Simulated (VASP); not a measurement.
# AlNi (Pm-3m) in VASP: single point with HSE06

Aim: the single point of AlNi with HSE06.

Program: VASP 6.6.1. These are calculated values, not measurements. Logs are shortened: lines on timing, memory, paths and dates and some standing lists are left out, and cuts for length are marked.

## Step 1: The cell of the first run

Symmetry: Pm-3m, No. 221, cubic system. Conventional cell: a = 2.842 Å, b = 2.842 Å, c = 2.842 Å, α = 90.00°, β = 90.00°, γ = 90.00°. Ni (site symmetry m-3m) has 8 Al at 2.46 Å and 6 Ni at 2.84 Å within 3.2 Å. Within 3.2 Å of Al (site symmetry m-3m) lie 8 Ni at 2.46 Å and 6 Al at 2.84 Å.

## Step 2: Single point, HSE06, collinear spin, ferromagnetic start

POSCAR reads:

```
AlNi
1.0
    2.8420627945      0.0000000000      0.0000000000
    0.0000000000      2.8420627945      0.0000000000
    0.0000000000      0.0000000000      2.8420627945
Ni Al
1 1
Direct
    0.5000000000      0.5000000000      0.5000000000
    0.0000000000      0.0000000000      0.0000000000
```

INCAR.step1 reads:

```
SYSTEM = AlNi
PREC = Accurate
ENCUT = 520
EDIFF = 1E-5
ISMEAR = -1
SIGMA = 0.05
LREAL = .FALSE.
LASPH = .TRUE.
NELM = 150
ALGO = Normal
ISIF = 2
LWAVE = .TRUE.
LCHARG = .FALSE.
ISPIN = 2
MAGMOM = 1 0
LORBIT = 11
LMAXMIX = 4
NBANDS = 18
GGA = PE
```

INCAR.step2 reads:

```
SYSTEM = AlNi
PREC = Accurate
ENCUT = 520
EDIFF = 1E-6
ISMEAR = -1
SIGMA = 0.05
LREAL = .FALSE.
LASPH = .TRUE.
NELM = 150
ALGO = Normal
ISIF = 2
LWAVE = .FALSE.
LCHARG = .FALSE.
ISPIN = 2
MAGMOM = 1 0
LORBIT = 11
LMAXMIX = 4
GGA = PE
LHFCALC = .TRUE.
HFSCREEN = 0.2079
PRECFOCK = Normal
NBANDS = 18
ISTART = 1
```

KPOINTS reads:

```
regular mesh
0
G
  6 6 6
  0 0 0
```

Potentials or basis: VASP PAW PBE potentials, release 64 (Ni, Al).

Command:

```console
$ cat potpaw_PBE.64/Ni/POTCAR potpaw_PBE.64/Al/POTCAR > POTCAR
$ cp INCAR.step1 INCAR
$ mpirun -np 1 vasp_std > vasp.out
$ cp INCAR.step2 INCAR
$ mpirun -np 1 vasp_std > vasp.out
```

OUTCAR:

```text
SYSTEM = AlNi
   PREC = Accurate
   ENCUT = 520
   EDIFF = 1E-6
   ISMEAR = -1
   LREAL = .FALSE.
   LASPH = .TRUE.
   NELM = 150
   ISIF = 2
   ISPIN = 2
   LORBIT = 11
   GGA = PE
   LHFCALC = .TRUE.
   HFSCREEN = 0.2079
   PRECFOCK = Normal
   ISTART = 1

 ion  position               nearest neighbor table
   1  0.500  0.500  0.500-   2 2.46   2 2.46   2 2.46   2 2.46   2 2.46   2 2.46   2 2.46   2 2.46

   2  0.000  0.000  0.000-   1 2.46   1 2.46   1 2.46   1 2.46   1 2.46   1 2.46   1 2.46   1 2.46

  LATTYP: Found a simple cubic cell.
 ALAT       =     2.8420627945

  Lattice vectors:

 A1 = (   2.8420627945,   0.0000000000,   0.0000000000)
 A2 = (   0.0000000000,   2.8420627945,   0.0000000000)
 A3 = (   0.0000000000,   0.0000000000,   2.8420627945)

Analysis of symmetry for initial positions (statically):
=====================================================================
 Subroutine PRICEL returns:
 Original cell was already a primitive cell.

 Routine SETGRP: Setting up the symmetry group for a
 simple cubic supercell.

 Subroutine GETGRP returns: Found 48 space group operations
 (whereof 48 operations were pure point group operations)
 out of a pool of 48 trial point group operations.

The static configuration has the point symmetry O_h .

Analysis of symmetry for dynamics (positions and initial velocities):
=====================================================================
 Subroutine PRICEL returns:
 Original cell was already a primitive cell.

 Routine SETGRP: Setting up the symmetry group for a
 simple cubic supercell.

 Subroutine GETGRP returns: Found 48 space group operations
 (whereof 48 operations were pure point group operations)
 out of a pool of 48 trial point group operations.

The dynamic configuration has the point symmetry O_h .

Analysis of structural, dynamic, and magnetic symmetry:
=====================================================================
 Subroutine PRICEL returns:
 Original cell was already a primitive cell.

 Routine SETGRP: Setting up the symmetry group for a
 simple cubic supercell.

 Subroutine GETGRP returns: Found 48 space group operations
 (whereof 48 operations were pure point group operations)
 out of a pool of 48 trial point group operations.

The overall configuration has the point symmetry O_h .

 Subroutine INISYM returns: Found 48 space group operations
 (whereof 48 operations are pure point group operations),
 and found     1 'primitive' translations

----------------------------------------------------------------------------------------

                                     Primitive cell

  volume of cell :      22.9563

  direct lattice vectors                    reciprocal lattice vectors
     2.842062794  0.000000000  0.000000000     0.351857110  0.000000000  0.000000000
     0.000000000  2.842062794  0.000000000     0.000000000  0.351857110  0.000000000
     0.000000000  0.000000000  2.842062794     0.000000000  0.000000000  0.351857110

  length of vectors
     2.842062794  2.842062794  2.842062794     0.351857110  0.351857110  0.351857110

  position of ions in fractional coordinates (direct lattice)
     0.500000000  0.500000000  0.500000000
     0.000000000  0.000000000  0.000000000

  ion indices of the primitive-cell ions
   primitive index   ion index
                 1           1
                 2           2

----------------------------------------------------------------------------------------

 KPOINTS: regular mesh

Automatic generation of k-mesh.
 Grid dimensions read from file:
 generate k-points for:    6    6    6

 Generating k-lattice:

  Cartesian coordinates                     Fractional coordinates (reciprocal lattice)
     0.058642852  0.000000000  0.000000000     0.166666667  0.000000000  0.000000000
     0.000000000  0.058642852  0.000000000     0.000000000  0.166666667  0.000000000
     0.000000000  0.000000000  0.058642852     0.000000000  0.000000000  0.166666667

  Length of vectors
     0.058642852  0.058642852  0.058642852

  Shift w.r.t. Gamma in fractional coordinates (k-lattice)
     0.000000000  0.000000000  0.000000000

 Subroutine IBZKPT returns following result:
 ===========================================

 Found     20 irreducible k-points:

 Following reciprocal coordinates:
            Coordinates               Weight
  0.000000  0.000000  0.000000      1.000000
  0.166667  0.000000  0.000000      6.000000
  0.333333  0.000000  0.000000      6.000000
  0.500000  0.000000  0.000000      3.000000
  0.166667  0.166667  0.000000     12.000000
  0.333333  0.166667  0.000000     24.000000
[... 12 lines left out ...]
  0.500000  0.500000  0.333333      6.000000
  0.500000  0.500000  0.500000      1.000000
   k-points           NKPTS =     20   k-points in BZ     NKDIM =    216   number of bands    NBANDS=     18
   number of dos      NEDOS =    301   number of ions     NIONS =      2
   total plane-waves  NPLWV =  13824
   dimension x,y,z NGX =    24 NGY =   24 NGZ =   24
   dimension x,y,z NGXF=    48 NGYF=   48 NGZF=   48
   ions per type =               1   1
   NGX,Y,Z   is equivalent  to a cutoff of  14.04, 14.04, 14.04 a.u.
   NGXF,Y,Z  is equivalent  to a cutoff of  28.08, 28.08, 28.08 a.u.
 SYSTEM =  AlNi
   PREC   = accura    normal or accurate (medium, high low for compatibility)
   ISTART =      1    job   : 0-new  1-cont  2-samecut
   ICHARG =      0    charge: 1-file 2-atom 10-const
   ISPIN  =      2    spin polarized calculation?
   LNONCOLLINEAR =      F non collinear calculations
   LSORBIT =      F    spin-orbit coupling
   LASPH  =      T    aspherical Exc in radial PAW
   ENCUT  =  520.0 eV  38.22 Ry    6.18 a.u.   5.28  5.28  5.28*2*pi/ulx,y,z
   NELM   =    150;   NELMIN=  2; NELMDL=  0     # of ELM steps
   EDIFF  = 0.1E-05   stopping-criterion for ELM
   LREAL  =      F    real-space projection
   EDIFFG = 0.1E-04   stopping-criterion for IOM
   NSW    =      0    number of steps for IOM
   IBRION =     -1    ionic relax: 0-MD 1-quasi-New 2-CG
   NFREE  =      0    steps in history (QN), initial steepest desc. (CG)
   ISIF   =      2    stress and relaxation
   ISYM   =      3    0-nonsym 1-usesym 2-fastsym
   POTIM  = 0.5000    time-step for ionic-motion
   TEBEG  =    0.0;   TEEND  =   0.0 temperature during run
   PSTRESS=    0.0 pullay stress
   NELECT =      13.0000    total number of electrons
   NUPDOWN=      -1.0000    fix difference up-down
   EMIN   =  10.00;   EMAX   =-10.00  energy-range for DOS
   EFERMI =   0.00;   METHOD = LEGACY
   ISMEAR =    -1;   SIGMA  =   0.05  broadening in eV -4-tet -1-fermi 0-gaus
   EFERMI_NEDOS =   21; number of points for ismear=-14 and -15
   IALGO  =     38    algorithm
   IMIX   =      1    mixing-type and parameters
     AMIX     =   0.40;   BMIX     =  1.00
     AMIX_MAG =   1.60;   BMIX_MAG =  1.00
  volume/ion in A,a.u.               =      11.48        77.46
  Fermi-wavevector in a.u.,A,eV,Ry     =   1.354427  2.559496 24.959515  1.834473
  Thomas-Fermi vector in A             =   2.481600
   LORBIT       =     11    0 simple, 1 ext, 2 COOP (PROOUT), +10 PAW based schemes
   GGA     = PE    functional components
   LHFCALC =     T    Hartree Fock is set to
   PRECFOCK=normal    Normal, Fast or Accurate (Low or Medium for compatibility)
   ENCUT4O =  -1.0   cutoff for four orbital integrals eV
   NKREDX  =     1    reduce k-point grid by
   NKREDY  =     1    reduce k-point grid by
   NKREDZ  =     1    reduce k-point grid by
   AEXX    =    0.2500 exact exchange contribution
   HFSCREEN=    0.2079 screening length (either q_TF or 0.3 A-1)
   HFSCREENC=   0.2079 screening length for correlation (either q_TF or 0.3 A-1)
   ENCUTFOCK=  -1.0 apply spherical cutoff to Coloumb kernel
   IVDW    =     0    specifies the selected vdW correction
   LEPSILON=     F    determine dielectric tensor
   LRPA    =     F    only Hartree local field effects (RPA)
 spin polarized calculation
  energy-cutoff  :      520.00
  volume of cell :       22.96
 maximum number of plane-waves:       630
 NGX is ok and might be reduce to    24

 number of electron      12.9999999 magnetization       0.1039313

 Free energy of the ion-electron system (eV)
  ---------------------------------------------------
  ext. energy  EPLUGINS =         0.00000000
  ---------------------------------------------------
  free energy    TOTEN  =       -11.86813623 eV

  energy without entropy =      -11.86399751  energy(sigma->0) =      -11.86606687

 E-fermi :  10.3796     XC(G=0):  -9.9721

 val. band max:       10.2552371435   @ k =   0.3333   0.3333   0.0000
 cond. band min:      10.4747739738   @ k =   0.3333   0.1667   0.0000
 fundamental gap:      0.2195368303
 Fermi energy:        10.3795706715

 spin component 1

 k-point     1 :       0.0000    0.0000    0.0000
  band No.  band energies     occupation
      1      -2.4638      1.00000
      2       5.7326      1.00000
      3       5.7326      1.00000
      4       7.7854      1.00000
      5       7.7854      1.00000
      6       7.7854      1.00000
[... 10 lines left out ...]
     17      35.4232      0.00000
     18      35.4232      0.00000
[... 381 lines left out ...]
      1       4.9111      1.00000
      2       4.9111      1.00000
      3       4.9111      1.00000
      4       8.3929      1.00000
      5       8.3929      1.00000
      6      12.7646      0.00000
[... 10 lines left out ...]
     17      44.2041      0.00000
     18      44.2041      0.00000
 Fermi energy:        10.3795706715

 spin component 2

 k-point     1 :       0.0000    0.0000    0.0000
  band No.  band energies     occupation
      1      -2.4325      1.00000
      2       6.0040      1.00000
      3       6.0040      1.00000
      4       7.8530      1.00000
      5       7.8530      1.00000
      6       7.8530      1.00000
[... 10 lines left out ...]
     17      35.4278      0.00000
     18      35.4278      0.00000
[... 382 lines left out ...]
      2       4.9613      1.00000
      3       4.9613      1.00000
      4       8.7723      1.00000
      5       8.7723      1.00000
      6      12.7619      0.00000
[... 10 lines left out ...]
     17      44.2142      0.00000
     18      44.2142      0.00000

------------------------ aborting loop because EDIFF is reached ----------------------------------------

  FORCE on cell =-STRESS in cart. coord.  units (eV):
  Direction    XX          YY          ZZ          XY          YZ          ZX
  --------------------------------------------------------------------------------------
  -------------------------------------------------------------------------------------
  Total        0.6803448      0.6803448      0.6803448     -0.0000000     -0.0000000      0.0000000
  in kB       47.4830527     47.4830527     47.4830527     -0.0000000     -0.0000000      0.0000000
  external PRESSURE =      47.4830527 kB  Pullay stress =       0.0000000 kB

 VOLUME and BASIS-vectors are now :
 -----------------------------------------------------------------------------
  energy-cutoff  :      520.00
  volume of cell :       22.96
      direct lattice vectors                 reciprocal lattice vectors
     2.842062794  0.000000000  0.000000000     0.351857110  0.000000000  0.000000000
     0.000000000  2.842062794  0.000000000     0.000000000  0.351857110  0.000000000
     0.000000000  0.000000000  2.842062794     0.000000000  0.000000000  0.351857110

 POSITION                                       TOTAL-FORCE (eV/Angst)
 -----------------------------------------------------------------------------------
      1.42103      1.42103      1.42103         0.000000      0.000000      0.000000
      0.00000      0.00000      0.00000         0.000000      0.000000      0.000000
 -----------------------------------------------------------------------------------
    total drift:                               -0.000003     -0.000003     -0.000003

  FREE ENERGIE OF THE ION-ELECTRON SYSTEM (eV)
  ---------------------------------------------------
  free  energy   TOTEN  =       -11.8681362296 eV

  energy  without entropy=      -11.8639975147  energy(sigma->0) =      -11.86606687

 total charge

# of ion       s       p       d       tot
------------------------------------------
    1        0.474   0.541   8.616   9.631
    2        0.447   0.442   0.000   0.889
--------------------------------------------------
tot          0.921   0.983   8.616  10.520

 magnetization (x)

# of ion       s       p       d       tot
------------------------------------------
    1        0.005   0.003   0.080   0.088
    2        0.003   0.007   0.000   0.010
--------------------------------------------------
tot          0.008   0.009   0.080   0.097
```

It took 69 min on 1 thread of Oxide Virtual Turin-like, shared host; peak memory 0.24 GiB.

What came out:

```
Free energy                                           : -11.8681 eV
Pressure                                              : 4.7 GPa
Net moment                                            : 0.10 μB per cell
Site moments                                          : Ni +0.09; Al +0.01 μB
Valence electrons inside the program's atomic spheres : Ni 9.63; Al 0.89
```

Caveat: the k points lie up to 0.37 Å⁻¹ apart; the PAW data sets were made with another functional, which shifts forces and pressure a little.
